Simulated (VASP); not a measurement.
# Al7RhN8 (P1) in VASP: single point with PBEsol+U

Aim: the single point of Al7RhN8 with PBEsol+U.

All numbers are computed with VASP 6.6.1; they aren't measurements. Logs are shortened: lines on timing, memory, paths and dates and some standing lists are left out, and cuts for length are marked.

### Step 1. The cell of the first run

The typed cell holds 16 atoms: a = 6.220 Å, b = 6.220 Å, c = 4.980 Å, α = 90.00°, β = 90.00°, γ = 120.00°.

### Step 2. Single point, PBEsol+U, collinear spin

INCAR

```
SYSTEM = Al7RhN8
  PREC = Accurate
  ENCUT = 520
  EDIFF = 1E-6
  ISMEAR = 0
  SIGMA = 0.05
  LREAL = Auto
  LASPH = .TRUE.
  NELM = 150
  ALGO = Normal
  ISIF = 2
  LWAVE = .FALSE.
  LCHARG = .TRUE.
  ISPIN = 2
  MAGMOM = 0.1 0 0 0 0 0 0 0 0 0 0 0 0 0.02 0 0
  LORBIT = 11
  LMAXMIX = 4
  LDAU = .TRUE.
  LDAUTYPE = 2
  LDAUL = 2 -1 -1
  LDAUU = 2 0 0
  LDAUJ = 0 0 0
  LDAUPRINT = 1
  GGA = PS
  LELF = .TRUE.
  LVHAR = .TRUE.
  NBANDS = 56
```

KPOINTS

```
regular mesh
0
G
  3 3 4
  0 0 0
```

POSCAR

```
Al7RhN8
1.0
    6.2200009000      0.0000000000      0.0000000000
   -3.1100004000      5.3866788000      0.0000000000
    0.0000000000      0.0000000000      4.9800000000
Rh Al N
1 7 8
Direct
    0.3332115613      0.1672873167      0.9670025164
    0.3371524352      0.6691299461      0.0064966929
    0.8310097354      0.1628412527      0.0067394622
    0.8312705180      0.6690789620      0.0063765683
    0.1638091504      0.3364534779      0.4978083476
    0.1639564111      0.8287378261      0.4974977478
    0.6717424666      0.3364334148      0.4976738655
    0.6665031960      0.8336231416      0.5028267348
    0.3332061996      0.1673614626      0.4090220889
    0.3358177260      0.6684647710      0.3817808908
    0.8317487646      0.1643737163      0.3819538471
    0.8319002051      0.6684144230      0.3817133424
    0.1519113100      0.3481628199      0.8755005379
    0.1521889848      0.8049622370      0.8750210269
    0.6952935430      0.3479837801      0.8753603230
    0.6664697336      0.8336573798      0.8821300011
```

Potentials or basis: VASP PAW PBE potentials, release 64 (Rh_pv, Al, N).

Run with:

```console
> cat potpaw_PBE.64/Rh_pv/POTCAR potpaw_PBE.64/Al/POTCAR potpaw_PBE.64/N/POTCAR > POTCAR
> mpirun -np 1 vasp_std > vasp.out
```

OUTCAR:

```text
SYSTEM = Al7RhN8
   PREC = Accurate
   ENCUT = 520
   EDIFF = 1E-6
   ISMEAR = 0
   LREAL = Auto
   LASPH = .TRUE.
   NELM = 150
   ISIF = 2
   ISPIN = 2
   LORBIT = 11
   GGA = PS

 ion  position               nearest neighbor table
   1  0.333  0.167  0.967-  15 2.00  13 2.00  14 2.00   9 2.20   5 2.96   7 2.96   6 2.97   2 3.12
                             4 3.12   3 3.12   3 3.12   4 3.12   2 3.12   6 3.21   7 3.21   5 3.21
   2  0.337  0.669  0.006-  14 1.85  13 1.85  10 1.87  16 1.88   6 3.03   5 3.03   8 3.04   3 3.07
                             8 3.07   4 3.07   5 3.10   6 3.10   1 3.12   1 3.12   4 3.15   3 3.15
   3  0.831  0.163  0.007-  15 1.85  13 1.85  11 1.87  16 1.88   7 3.03   5 3.03   8 3.04   2 3.07
                             4 3.07   8 3.07   5 3.10   7 3.11   1 3.12   1 3.12   4 3.15   2 3.15
   4  0.831  0.669  0.006-  14 1.85  15 1.85  12 1.87  16 1.88   6 3.03   7 3.03   8 3.04   8 3.07
                             3 3.07   2 3.07   7 3.10   6 3.10   1 3.12   1 3.12   2 3.15   3 3.15
   5  0.164  0.336  0.498-   9 1.88  11 1.88  10 1.88  13 1.89   1 2.96   3 3.03   2 3.03   7 3.06
                             6 3.06   2 3.10   3 3.10   8 3.11   8 3.11   6 3.16   7 3.16   1 3.21
   6  0.164  0.829  0.497-   9 1.88  12 1.88  10 1.88  14 1.88   1 2.97   2 3.03   4 3.03   5 3.06
                             7 3.06   4 3.10   2 3.10   8 3.11   8 3.11   7 3.16   5 3.16   1 3.21
   7  0.672  0.336  0.498-   9 1.88  12 1.88  11 1.88  15 1.89   1 2.96   3 3.03   4 3.03   5 3.06
                             6 3.06   4 3.10   3 3.11   8 3.11   8 3.11   6 3.16   5 3.16   1 3.21
   8  0.667  0.834  0.503-  12 1.88  10 1.88  11 1.88  16 1.89   3 3.04   2 3.04   4 3.04   4 3.07
                             2 3.07   3 3.07   7 3.11   6 3.11   5 3.11   5 3.11   6 3.11   7 3.11
   9  0.333  0.167  0.409-   5 1.88   7 1.88   6 1.88   1 2.20
  10  0.336  0.668  0.382-   2 1.87   5 1.88   6 1.88   8 1.88
  11  0.832  0.164  0.382-   3 1.87   7 1.88   5 1.88   8 1.88
  12  0.832  0.668  0.382-   4 1.87   7 1.88   6 1.88   8 1.88
  13  0.152  0.348  0.876-   2 1.85   3 1.85   5 1.89   1 2.00
  14  0.152  0.805  0.875-   2 1.85   4 1.85   6 1.88   1 2.00
  15  0.695  0.348  0.875-   3 1.85   4 1.85   7 1.89   1 2.00
  16  0.666  0.834  0.882-   3 1.88   2 1.88   4 1.88   8 1.89

  LATTYP: Found a hexagonal cell.
 ALAT       =     6.2200009000
 C/A-ratio  =     0.8006429710

  Lattice vectors:

 A1 = (   6.2200009000,   0.0000000000,   0.0000000000)
 A2 = (  -3.1100004000,   5.3866788000,   0.0000000000)
 A3 = (   0.0000000000,   0.0000000000,   4.9800000000)

Analysis of symmetry for initial positions (statically):
=====================================================================
 Subroutine PRICEL returns:
 Original cell was already a primitive cell.

 Routine SETGRP: Setting up the symmetry group for a
 hexagonal supercell.

 Subroutine GETGRP returns: Found  1 space group operations
 (whereof  1 operations were pure point group operations)
 out of a pool of 24 trial point group operations.

The static configuration has the point symmetry C_1 .

Analysis of symmetry for dynamics (positions and initial velocities):
=====================================================================
 Subroutine PRICEL returns:
 Original cell was already a primitive cell.

 Routine SETGRP: Setting up the symmetry group for a
 hexagonal supercell.

 Subroutine GETGRP returns: Found  1 space group operations
 (whereof  1 operations were pure point group operations)
 out of a pool of 24 trial point group operations.

The dynamic configuration has the point symmetry C_1 .

Analysis of structural, dynamic, and magnetic symmetry:
=====================================================================
 Subroutine PRICEL returns:
 Original cell was already a primitive cell.

 Routine SETGRP: Setting up the symmetry group for a
 hexagonal supercell.

 Subroutine GETGRP returns: Found  1 space group operations
 (whereof  1 operations were pure point group operations)
 out of a pool of 24 trial point group operations.

The overall configuration has the point symmetry C_1 .

 Subroutine INISYM returns: Found  1 space group operations
 (whereof  1 operations are pure point group operations),
 and found     1 'primitive' translations

----------------------------------------------------------------------------------------

                                     Primitive cell

  volume of cell :     166.8556

  direct lattice vectors                    reciprocal lattice vectors
     6.220000900  0.000000000  0.000000000     0.160771681  0.092821572  0.000000000
    -3.110000400  5.386678800  0.000000000     0.000000000  0.185643146  0.000000000
[... 127 lines left out ...]
     AMIX_MAG =   1.60;   BMIX_MAG =  1.00
  volume/ion in A,a.u.               =      10.43        70.37
  Fermi-wavevector in a.u.,A,eV,Ry     =   1.259599  2.380298 21.586872  1.586590
  Thomas-Fermi vector in A             =   2.393151
   LORBIT       =     11    0 simple, 1 ext, 2 COOP (PROOUT), +10 PAW based schemes
 LDA+U is selected, type is set to LDAUTYPE =  2
   angular momentum for each species LDAUL =     2   -1   -1
   U (eV)           for each species LDAUU =   2.0  0.0  0.0
   J (eV)           for each species LDAUJ =   0.0  0.0  0.0
   GGA     = PS    functional components
   LHFCALC =     F    Hartree Fock is set to
   AEXX    =    0.0000 exact exchange contribution
   IVDW    =     0    specifies the selected vdW correction
   LEPSILON=     F    determine dielectric tensor
   LRPA    =     F    only Hartree local field effects (RPA)
 spin polarized calculation
 Gauss-broadening in eV      SIGMA  =   0.05
  energy-cutoff  :      520.00
  volume of cell :      166.86
 maximum number of plane-waves:      4554
 NGX is ok and might be reduce to    48

atom =   1  type =  1  l = 2

 onsite density matrix

spin component  1

  0.7619 -0.0000 -0.0002  0.0633  0.0000
 -0.0000  0.8761  0.0000 -0.0000  0.0629
 -0.0002  0.0000  0.5798 -0.0000  0.0008
  0.0633 -0.0000 -0.0000  0.8761 -0.0000
  0.0000  0.0629  0.0008 -0.0000  0.7626

spin component  2

  0.5756  0.0003 -0.0001  0.1275 -0.0009
  0.0003  0.8473  0.0001 -0.0001  0.1292
 -0.0001  0.0001  0.5623 -0.0000  0.0003
  0.1275 -0.0001 -0.0000  0.8480  0.0003
 -0.0009  0.1292  0.0003  0.0003  0.5698

 occupancies and eigenvectors

  o =  0.5188  v =  0.0000  0.0000  0.0000  0.0000  0.0000  0.1518 -0.3612 -0.0052 -0.0599  0.9181      0.0000  0.0000  0.0000  0.0000  0.0000  0.0000  0.0000  0.0000  0.0000  0.0000
  o =  0.5254  v =  0.0000  0.0000  0.0000  0.0000  0.0000  0.9176  0.0598  0.0030 -0.3626 -0.1518      0.0000  0.0000  0.0000  0.0000  0.0000  0.0000  0.0000  0.0000  0.0000  0.0000
  o =  0.5623  v =  0.0000  0.0000  0.0000  0.0000  0.0000  0.0019  0.0026 -1.0000 -0.0009 -0.0050      0.0000  0.0000  0.0000  0.0000  0.0000  0.0000  0.0000  0.0000  0.0000  0.0000
  o =  0.5798  v =  0.0009  0.0009  1.0000 -0.0001 -0.0045  0.0000  0.0000  0.0000  0.0000  0.0000      0.0000  0.0000  0.0000  0.0000  0.0000  0.0000  0.0000  0.0000  0.0000  0.0000
  o =  0.7338  v =  0.9135  0.0079 -0.0009 -0.4063 -0.0180  0.0000  0.0000  0.0000  0.0000  0.0000      0.0000  0.0000  0.0000  0.0000  0.0000  0.0000  0.0000  0.0000  0.0000  0.0000
  o =  0.7346  v = -0.0180  0.4063 -0.0045  0.0080 -0.9135  0.0000  0.0000  0.0000  0.0000  0.0000      0.0000  0.0000  0.0000  0.0000  0.0000  0.0000  0.0000  0.0000  0.0000  0.0000
  o =  0.8982  v =  0.0000  0.0000  0.0000  0.0000  0.0000  0.0477  0.9227  0.0005  0.1209  0.3630      0.0000  0.0000  0.0000  0.0000  0.0000  0.0000  0.0000  0.0000  0.0000  0.0000
  o =  0.8984  v =  0.0000  0.0000  0.0000  0.0000  0.0000 -0.3644  0.1209  0.0002 -0.9221  0.0477      0.0000  0.0000  0.0000  0.0000  0.0000  0.0000  0.0000  0.0000  0.0000  0.0000
  o =  0.9041  v =  0.0487  0.9071  0.0010  0.1094  0.4034  0.0000  0.0000  0.0000  0.0000  0.0000      0.0000  0.0000  0.0000  0.0000  0.0000  0.0000  0.0000  0.0000  0.0000  0.0000
  o =  0.9042  v = -0.4034  0.1095  0.0004 -0.9071  0.0486  0.0000  0.0000  0.0000  0.0000  0.0000      0.0000  0.0000  0.0000  0.0000  0.0000  0.0000  0.0000  0.0000  0.0000  0.0000

 number of electron      75.9999995 magnetization       0.7253931

 Free energy of the ion-electron system (eV)
  ---------------------------------------------------
  ext. energy  EPLUGINS =         0.00000000
  ---------------------------------------------------
  free energy    TOTEN  =      -121.06425311 eV

  energy without entropy =     -121.05943747  energy(sigma->0) =     -121.06184529

 E-fermi :   8.2617     XC(G=0): -11.4067

 val. band max:        8.2356172926   @ k =   0.0000   0.3333   0.2500
 cond. band min:       8.2619295500   @ k =   0.3333   0.3333   0.5000
 fundamental gap:      0.0263122574
 Fermi energy:         8.2617331896

 spin component 1

 k-point     1 :       0.0000    0.0000    0.0000
  band No.  band energies     occupation
      1     -38.7967      1.00000
      2     -38.7946      1.00000
      3     -38.3566      1.00000
      4      -8.9430      1.00000
      5      -7.0581      1.00000
      6      -7.0579      1.00000
[... 996 lines left out ...]
     49      14.2927      0.00000
     50      14.8723      0.00000
 Fermi energy:         8.2617331896

 spin component 2

 k-point     1 :       0.0000    0.0000    0.0000
  band No.  band energies     occupation
      1     -38.3382      1.00000
      2     -38.3346      1.00000
      3     -38.1628      1.00000
      4      -8.9171      1.00000
      5      -7.0150      1.00000
      6      -7.0147      1.00000
[... 996 lines left out ...]
     49      14.3873      0.00000
     50      14.9041      0.00000
 [bands above 50 left out]

------------------------ aborting loop because EDIFF is reached ----------------------------------------

  FORCE on cell =-STRESS in cart. coord.  units (eV):
  Direction    XX          YY          ZZ          XY          YZ          ZX
  --------------------------------------------------------------------------------------
  -------------------------------------------------------------------------------------
  Total        7.7217825      7.6506321      3.9010705     -0.0101885      0.0190948     -0.0050743
  in kB       74.1459236     73.4627243     37.4587696     -0.0978316      0.1833520     -0.0487245
  external PRESSURE =      61.6891392 kB  Pullay stress =       0.0000000 kB

 VOLUME and BASIS-vectors are now :
 -----------------------------------------------------------------------------
  energy-cutoff  :      520.00
  volume of cell :      166.86
      direct lattice vectors                 reciprocal lattice vectors
     6.220000900  0.000000000  0.000000000     0.160771681  0.092821572  0.000000000
    -3.110000400  5.386678800  0.000000000     0.000000000  0.185643146  0.000000000
     0.000000000  0.000000000  4.980000000     0.000000000  0.000000000  0.200803213

 POSITION                                       TOTAL-FORCE (eV/Angst)
 -----------------------------------------------------------------------------------
      1.55231      0.90112      4.81567        -0.005329     -0.005866     -0.100732
      0.01609      3.60439      0.03235         0.049714      0.027293      0.040933
      4.66244      0.87717      0.03356         0.000591     -0.046826      0.031202
      3.08967      3.60411      0.03176        -0.048453      0.024391      0.041902
     -0.02748      1.81237      2.47909        -0.014474      0.006913     -0.030747
     -1.55757      4.46414      2.47754         0.007730     -0.012578     -0.030788
[... 8 lines left out ...]
      3.24250      1.87448      4.35929        -0.131831     -0.068966      0.040831
      1.55277      4.49064      4.39301         0.005094     -0.006280     -0.011730
 -----------------------------------------------------------------------------------
    total drift:                               -0.001819      0.002277      0.017218

  FREE ENERGIE OF THE ION-ELECTRON SYSTEM (eV)
  ---------------------------------------------------
  free  energy   TOTEN  =      -121.0642531069 eV

  energy  without entropy=     -121.0594374660  energy(sigma->0) =     -121.06184529

 total charge

# of ion       s       p       d       tot
------------------------------------------
    1        0.373   6.292   7.207  13.871
    2        0.376   0.465   0.000   0.841
    3        0.376   0.465   0.000   0.841
    4        0.376   0.465   0.000   0.841
    5        0.372   0.450   0.000   0.822
    6        0.372   0.450   0.000   0.823
[... 8 lines left out ...]
   15        1.237   2.573   0.000   3.810
   16        1.218   2.640   0.000   3.858
--------------------------------------------------
tot         12.810  30.304   7.207  50.321

 magnetization (x)

# of ion       s       p       d       tot
------------------------------------------
    1        0.004   0.024   0.453   0.480
    2        0.002   0.002   0.000   0.004
    3        0.002   0.002   0.000   0.004
    4        0.002   0.002   0.000   0.004
    5       -0.000   0.000   0.000   0.000
    6       -0.000   0.000   0.000   0.000
[... 8 lines left out ...]
   15        0.004   0.023   0.000   0.027
   16        0.000   0.001   0.000   0.001
--------------------------------------------------
tot          0.020   0.109   0.453   0.582
```

It took 12 min on 1 thread of Intel Xeon Platinum 8259CL at 2.50GHz (Skylake/Cascade Lake), shared host; peak memory 0.49 GiB.

What came out:

* Free energy: -121.0643 eV
* Pressure: 6.2 GPa
* Largest force: 0.170 eV/Å
* Net moment: 0.73 μB per cell
* Site moments: Rh +0.48; Al +0.00; N +0.00, +0.03 (each value once) μB
* Valence electrons inside the program's atomic spheres: Rh 13.87; Al 0.84, 0.82 (each value once); N 3.76, 3.86, 3.81 (each value once)

Forces in eV/Å, atoms in the order of the input:
```
Rh  -0.005 -0.006 -0.101
Al   0.050  0.027  0.041
Al   0.001 -0.047  0.031
Al  -0.048  0.024  0.042
Al  -0.014  0.007 -0.031
Al   0.008 -0.013 -0.031
Al   0.014 -0.002 -0.027
Al  -0.008  0.008 -0.001
N    0.001 -0.007 -0.036
N   -0.002  0.002  0.000
N    0.003 -0.002 -0.003
N    0.001  0.003 -0.002
N    0.135 -0.082  0.036
N   -0.007  0.161  0.054
N   -0.132 -0.069  0.041
N    0.005 -0.006 -0.012
```

Stress tensor (GPa, compression positive):
```
 7.41 -0.01  0.00
-0.01  7.35  0.02
 0.00  0.02  3.75
```

Eigenvalues of the final occupation matrices:
```
    site  spin  trace               eigenvalues
site 1 d     1   3.86  0.58 0.73 0.73 0.90 0.90
site 1 d     2   3.40  0.52 0.53 0.56 0.90 0.90
```

Caveat: the k points lie up to 0.39 Å⁻¹ apart; a moment this small can come from the mesh or the smearing; the PAW data sets were made with another functional, which shifts forces and pressure a little.
